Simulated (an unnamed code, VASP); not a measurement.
## Li2Se in VASP and in the unnamed code

INCAR

```
  ALGO = Normal
  EDIFF = 1E-6
  ENCUT = 750
  GGA = PE
  GGA_COMPAT = False
  ISIF = 2
  ISMEAR = 0
  LASPH = True
  LCHARG = True
  LORBIT = 11
  LORBMOM = True
  LREAL = False
  LSORBIT = True
  LVHAR = True
  LWAVE = False
  MAGMOM = 0 0 0 0 0 0 0 0 0
  NBANDS = 25
  NELM = 200
  PREC = Accurate
  SIGMA = 0.01
```

Contents of KPOINTS:

```
k-points
0
Gamma
  8 8 8
```

Contents of POSCAR:

```
Li2Se
1.0
    0.0000000000      2.9934587684      2.9934587684
    2.9934587684      0.0000000000      2.9934587684
    2.9934587684      2.9934587684      0.0000000000
Li Se
2 1
Direct
    0.2500000000      0.2500000000      0.2500000000
    0.7500000000      0.7500000000      0.7500000000
    0.0000000000      0.0000000000      0.0000000000
```

Input for the unnamed code:

```yaml
crystal:
  lattice:
    - [0.0, 2.9934587684, 2.9934587684]
    - [2.9934587684, 0.0, 2.9934587684]
    - [2.9934587684, 2.9934587684, 0.0]
  atoms:
    - { symbol: Li, position: [0.25, 0.25, 0.25] }
    - { symbol: Li, position: [0.75, 0.75, 0.75] }
    - { symbol: Se, position: [0.0, 0.0, 0.0] }
kpoints:
  mp_grid: { grid: [8, 8, 8] }
  band_path:
    path:
      - [0.0, 0.0, 0.0]
      - [0.5, 0.0, 0.5]
      - [0.625, 0.25, 0.625]
      - [0.375, 0.375, 0.75]
      - [0.5, 0.5, 0.5]
      - [0.5, 0.25, 0.75]
      - [0.0, 0.5, 0.5]
    npoints: 1
hamiltonian:
  xc: pbe
scf:
  occupations: { method: fixed }
  n_extra_bands: 8
magnetization:
  noncollinear: true
  spin_orbit: true
output:
  forces: true
  stress: true
  eigenvalues: true
  write_density: true
  write_potential: true
  elf: true
  volumetric_format: npy
```

Alike in both runs: task single point; functional PBE; k mesh 8 × 8 × 8; non-collinear spin, spin-orbit coupling.

|  | VASP | unnamed code |
| --- | --- | --- |
| version | VASP 6.6.1 | unnamed code |
| potentials or method | VASP PAW PBE potentials, release 64 (Li_sv, Se) | plane waves, PAW |
| plane-wave cutoff (eV) | 750 | 420 |
| occupations | gaussian, width 0.01 eV | fixed |
| valence electrons in the cell | 12 | 22 |

|  | VASP | unnamed code | unnamed code less VASP |
| --- | --- | --- | --- |
| pressure (GPa) | 0.3 | 0.3 | +0.05 |

VASP's potentials hold 12 valence electrons a cell and the unnamed code's 22, so a difference there can come from the potentials and not from the codes.

Cost of the runs:

|  | VASP | unnamed code |
| --- | --- | --- |
| wall time | not given | 6.4 s |
| run on | 1 core | 2 threads |
| processor | Intel Xeon 6975P-C (Granite Rapids) | Arm Neoverse V1 |
| launch command | `mpirun -np 1 vasp_ncl > vasp.out` | `dft run input.yaml --threads 2 --pin off --max-ram 2211MiB --backend cpu --events-out ev --progress --plain --runs-dir out` |

Each time is that of a single run on a shared host, so it is rough. A time includes anything else that the run computed. The unnamed code was a development build.
